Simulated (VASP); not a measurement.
# Te2Mo (P6_3/mmc) in VASP: single point with HSE06

Aim: the single point of Te2Mo with HSE06.

Everything below comes from runs of VASP 6.6.1. Logs are shortened: lines on timing, memory, paths and dates and some standing lists are left out, and cuts for length are marked.

### Step 1. The cell of the first run

The structure is hexagonal, space group P6_3/mmc (No. 194). The conventional cell has a = 3.542 Å, b = 3.542 Å, c = 13.427 Å, α = 90.00°, β = 90.00°, γ = 120.00°. Within 3.6 Å of Te (site symmetry 3m) lie 3 Mo at 2.71 Å and 7 Te at 3.54 to 3.56 Å. Mo (site symmetry -6m2) has 6 Te at 2.71 Å and 6 Mo at 3.54 Å within 3.6 Å.

### Step 2. Single point, HSE06 (uniaxial z strain -5.3%)

File POSCAR:

```
Te2Mo
1.0
    3.5421276173      0.0000000000      0.0000000000
   -1.7710638086      3.0675725001      0.0000000000
    0.0000000000      0.0000000000     13.4266985809
Te Mo
4 2
Direct
    0.3333333333      0.6666666667      0.6174390387
    0.6666666667      0.3333333333      0.1174390387
    0.3333333333      0.6666666667      0.8825609613
    0.6666666667      0.3333333333      0.3825609613
    0.3333333333      0.6666666667      0.2500000000
    0.6666666667      0.3333333333      0.7500000000
```

File INCAR.step1:

```
PREC = Accurate ; ENCUT = 520
EDIFF = 1E-5 ; ISMEAR = 0
SIGMA = 0.01 ; LREAL = F
LASPH = T ; NELM = 100
ALGO = Normal ; ISIF = 2
LWAVE = T ; GGA = PE
NBANDS = 35 ; KPAR = 4
```

File INCAR.step2:

```
PREC = Accurate ; ENCUT = 520
EDIFF = 1E-6 ; ISMEAR = 0
SIGMA = 0.01 ; LREAL = F
LASPH = T ; NELM = 100
ALGO = Normal ; ISIF = 2
LWAVE = F ; LCHARG = T
GGA = PE ; LHFCALC = T
HFSCREEN = 0.2079 ; PRECFOCK = Fast
LVHAR = T ; ISTART = 1
NBANDS = 35 ; KPAR = 4
```

File KPOINTS:

```
Automatic mesh
0
Gamma
  6 6 2
```

Potentials or basis: VASP PAW PBE potentials, release 64 (Te, Mo_sv).

The run is started by

```
$ cat potpaw_PBE.64/Te/POTCAR potpaw_PBE.64/Mo_sv/POTCAR > POTCAR
$ cp INCAR.step1 INCAR
$ mpirun -np 4 vasp_std > vasp.out
$ cp INCAR.step2 INCAR
$ mpirun -np 4 vasp_std > vasp.out
```

OUTCAR:

```text
PREC = Accurate
   ENCUT = 520
   EDIFF = 1E-6
   ISMEAR = 0
   LREAL = F
   LASPH = T
   NELM = 100
   ISIF = 2
   GGA = PE
   LHFCALC = T
   HFSCREEN = 0.2079
   PRECFOCK = Fast
   ISTART = 1

 ion  position               nearest neighbor table
   1  0.333  0.667  0.617-   6 2.71   6 2.71   6 2.71   3 3.56
   2  0.667  0.333  0.117-   5 2.71   5 2.71   5 2.71   4 3.56
   3  0.333  0.667  0.883-   6 2.71   6 2.71   6 2.71   1 3.56
   4  0.667  0.333  0.383-   5 2.71   5 2.71   5 2.71   2 3.56
   5  0.333  0.667  0.250-   2 2.71   4 2.71   2 2.71   4 2.71   2 2.71   4 2.71
   6  0.667  0.333  0.750-   1 2.71   3 2.71   1 2.71   3 2.71   1 2.71   3 2.71

  LATTYP: Found a hexagonal cell.
 ALAT       =     3.5421276173
 C/A-ratio  =     3.7905744884

  Lattice vectors:

 A1 = (   3.5421276173,   0.0000000000,   0.0000000000)
 A2 = (  -1.7710638086,   3.0675725001,   0.0000000000)
 A3 = (   0.0000000000,   0.0000000000,  13.4266985809)

Analysis of symmetry for initial positions (statically):
=====================================================================
 Subroutine PRICEL returns:
 Original cell was already a primitive cell.

 Routine SETGRP: Setting up the symmetry group for a
 hexagonal supercell.

 Subroutine GETGRP returns: Found 24 space group operations
 (whereof 12 operations were pure point group operations)
 out of a pool of 24 trial point group operations.

The static configuration has the point symmetry D_3d.
 The point group associated with its full space group is D_6h.

Analysis of symmetry for dynamics (positions and initial velocities):
=====================================================================
 Subroutine PRICEL returns:
 Original cell was already a primitive cell.

 Routine SETGRP: Setting up the symmetry group for a
 hexagonal supercell.

 Subroutine GETGRP returns: Found 24 space group operations
 (whereof 12 operations were pure point group operations)
 out of a pool of 24 trial point group operations.

The dynamic configuration has the point symmetry D_3d.
 The point group associated with its full space group is D_6h.

 Subroutine INISYM returns: Found 24 space group operations
 (whereof 12 operations are pure point group operations),
 and found     1 'primitive' translations

----------------------------------------------------------------------------------------
[... 100 lines left out ...]
   PSTRESS=    0.0 pullay stress
   NELECT =      52.0000    total number of electrons
   NUPDOWN=      -1.0000    fix difference up-down
   EMIN   =  10.00;   EMAX   =-10.00  energy-range for DOS
   EFERMI =   0.00;   METHOD = LEGACY
   ISMEAR =     0;   SIGMA  =   0.01  broadening in eV -4-tet -1-fermi 0-gaus
   EFERMI_NEDOS =   21; number of points for ismear=-14 and -15
   IALGO  =     38    algorithm
   IMIX   =      1    mixing-type and parameters
     AMIX     =   0.40;   BMIX     =  1.00
     AMIX_MAG =   1.60;   BMIX_MAG =  1.00
  volume/ion in A,a.u.               =      24.32       164.09
  Fermi-wavevector in a.u.,A,eV,Ry     =   1.160735  2.193472 18.331216  1.347306
  Thomas-Fermi vector in A             =   2.297315
   LORBIT       =      0    0 simple, 1 ext, 2 COOP (PROOUT), +10 PAW based schemes
   GGA     = PE    functional components
   LHFCALC =     T    Hartree Fock is set to
   PRECFOCK=fast      Normal, Fast or Accurate (Low or Medium for compatibility)
   ENCUT4O =  -1.0   cutoff for four orbital integrals eV
   NKREDX  =     1    reduce k-point grid by
   NKREDY  =     1    reduce k-point grid by
   NKREDZ  =     1    reduce k-point grid by
   AEXX    =    0.2500 exact exchange contribution
   HFSCREEN=    0.2079 screening length (either q_TF or 0.3 A-1)
   HFSCREENC=   0.2079 screening length for correlation (either q_TF or 0.3 A-1)
   ENCUTFOCK=  -1.0 apply spherical cutoff to Coloumb kernel
   IVDW    =     0    specifies the selected vdW correction
   LEPSILON=     F    determine dielectric tensor
   LRPA    =     F    only Hartree local field effects (RPA)
 non-spin polarized calculation
 Gauss-broadening in eV      SIGMA  =   0.01
  energy-cutoff  :      520.00
  volume of cell :      145.89
 maximum number of plane-waves:      3997
 NGX is ok and might be reduce to    28

 number of electron      52.0000001 magnetization

 Free energy of the ion-electron system (eV)
  ---------------------------------------------------
  ext. energy  EPLUGINS =         0.00000000
  ---------------------------------------------------
  free energy    TOTEN  =       -43.51986119 eV

  energy without entropy =      -43.51986119  energy(sigma->0) =      -43.51986119

 E-fermi :   8.5137     XC(G=0):  -8.7753

 val. band max:        8.4333993286   @ k =   0.0000   0.0000   0.0000
 cond. band min:       9.3939523213   @ k =   0.1667   0.1667   0.0000
 fundamental gap:      0.9605529926
 Fermi energy:         8.5137401221

 k-point     1 :       0.0000    0.0000    0.0000
  band No.  band energies     occupation
      1     -56.7114      2.00000
      2     -56.7114      2.00000
      3     -29.4507      2.00000
      4     -29.4506      2.00000
      5     -29.3289      2.00000
      6     -29.3289      2.00000
[... 521 lines left out ...]
     34      12.4476      0.00000
     35      13.8433      0.00000

------------------------ aborting loop because EDIFF is reached ----------------------------------------

  FORCE on cell =-STRESS in cart. coord.  units (eV):
  Direction    XX          YY          ZZ          XY          YZ          ZX
  --------------------------------------------------------------------------------------
  -------------------------------------------------------------------------------------
  Total       -1.2066988     -1.2066988      1.7392182     -0.0000000      0.0000000     -0.0000000
  in kB      -13.2519923    -13.2519923     19.1001326     -0.0000000      0.0000000     -0.0000000
  external PRESSURE =      -2.4679507 kB  Pullay stress =       0.0000000 kB

 VOLUME and BASIS-vectors are now :
 -----------------------------------------------------------------------------
  energy-cutoff  :      520.00
  volume of cell :      145.89
      direct lattice vectors                 reciprocal lattice vectors
     3.542127617  0.000000000  0.000000000     0.282316198  0.162995333  0.000000000
    -1.771063809  3.067572500  0.000000000     0.000000000  0.325990665  0.000000000
     0.000000000  0.000000000 13.426698581     0.000000000  0.000000000  0.074478472

 POSITION                                       TOTAL-FORCE (eV/Angst)
 -----------------------------------------------------------------------------------
     -0.00000      2.04505      8.29017        -0.000000      0.000000      0.265789
      1.77106      1.02252      1.57682         0.000000     -0.000000      0.265789
     -0.00000      2.04505     11.84988        -0.000000      0.000000     -0.265789
      1.77106      1.02252      5.13653         0.000000     -0.000000     -0.265789
     -0.00000      2.04505      3.35667         0.000000     -0.000000      0.000000
      1.77106      1.02252     10.07002        -0.000000      0.000000      0.000000
 -----------------------------------------------------------------------------------
    total drift:                               -0.000000      0.000000     -0.000002

  FREE ENERGIE OF THE ION-ELECTRON SYSTEM (eV)
  ---------------------------------------------------
  free  energy   TOTEN  =       -43.5198611906 eV

  energy  without entropy=      -43.5198611906  energy(sigma->0) =      -43.51986119
```

OUTCAR.step1:

```text
PREC = Accurate
   ENCUT = 520
   EDIFF = 1E-5
   ISMEAR = 0
   LREAL = F
[... 759 lines left out ...]
     -0.00000      2.04505     11.84988        -0.000000     -0.000000      0.267960
      1.77106      1.02252      5.13653        -0.000000      0.000000      0.267960
     -0.00000      2.04505      3.35667         0.000000      0.000000      0.000000
      1.77106      1.02252     10.07002         0.000000      0.000000      0.000000
 -----------------------------------------------------------------------------------
    total drift:                               -0.000000      0.000000     -0.000000

  FREE ENERGIE OF THE ION-ELECTRON SYSTEM (eV)
  ---------------------------------------------------
  free  energy   TOTEN  =       -35.8881884810 eV

  energy  without entropy=      -35.8881884810  energy(sigma->0) =      -35.88818848
```

OSZICAR.step1:

```text
N       E                     dE             d eps       ncg     rms          rms(c)
DAV:   1     0.397175125835E+03    0.39718E+03   -0.27080E+04  1100   0.134E+03
DAV:   2    -0.163237735369E+02   -0.41350E+03   -0.40185E+03  1196   0.322E+02
DAV:   3    -0.366432274701E+02   -0.20319E+02   -0.19871E+02  1199   0.627E+01
DAV:   4    -0.371043955649E+02   -0.46117E+00   -0.45874E+00  1146   0.929E+00
DAV:   5    -0.371141142104E+02   -0.97186E-02   -0.97174E-02  1195   0.145E+00    0.218E+01
DAV:   6    -0.363733858480E+02    0.74073E+00   -0.54925E+00  1070   0.131E+01    0.916E+00
DAV:   7    -0.363037371278E+02    0.69649E-01   -0.45853E+00  1033   0.106E+01    0.615E+00
DAV:   8    -0.358894524755E+02    0.41428E+00   -0.89305E-01  1039   0.532E+00    0.270E+00
DAV:   9    -0.358950014050E+02   -0.55489E-02   -0.18519E-01  1125   0.197E+00    0.106E+00
DAV:  10    -0.358879524226E+02    0.70490E-02   -0.28005E-02  1077   0.979E-01    0.366E-01
DAV:  11    -0.358883304869E+02   -0.37806E-03   -0.20800E-03  1177   0.224E-01    0.176E-01
DAV:  12    -0.358882240198E+02    0.10647E-03   -0.22583E-04  1150   0.764E-02    0.137E-01
DAV:  13    -0.358881886874E+02    0.35332E-04   -0.97711E-05  1060   0.519E-02    0.555E-02
DAV:  14    -0.358881884810E+02    0.20635E-06   -0.73056E-06   550   0.124E-02
   1 F= -.35888188E+02 E0= -.35888188E+02  d E =-.236117E-37
```

It took 33 min on 4 MPI ranks of Intel Xeon Platinum 8488C (Sapphire Rapids), shared host; peak memory 0.43 GiB.

What came out:

- Free energy: -43.5199 eV
- Pressure: -0.2 GPa
- Largest force: 0.266 eV/Å
- Band gap on the k mesh: 0.96 eV (least direct gap 1.34 eV)

Forces in eV/Å, atoms in the order of the input:
```
Te   0.000  0.000  0.266
Te   0.000  0.000  0.266
Te   0.000  0.000 -0.266
Te   0.000  0.000 -0.266
Mo   0.000  0.000  0.000
Mo   0.000  0.000  0.000
```

Stress tensor (GPa, compression positive):
```
-1.33  0.00  0.00
 0.00 -1.33  0.00
 0.00  0.00  1.91
```

Caveat: the cell differs from its parent crystal (uniaxial z strain -5.3%); the PAW data sets were made with another functional, which shifts forces and pressure a little; spin-orbit coupling is left out, which moves the levels of the heavy elements; this functional lacks dispersion, which binds layers or chains, so the pressure and a relaxed spacing across them are unreliable. A k mesh can miss the band edges.
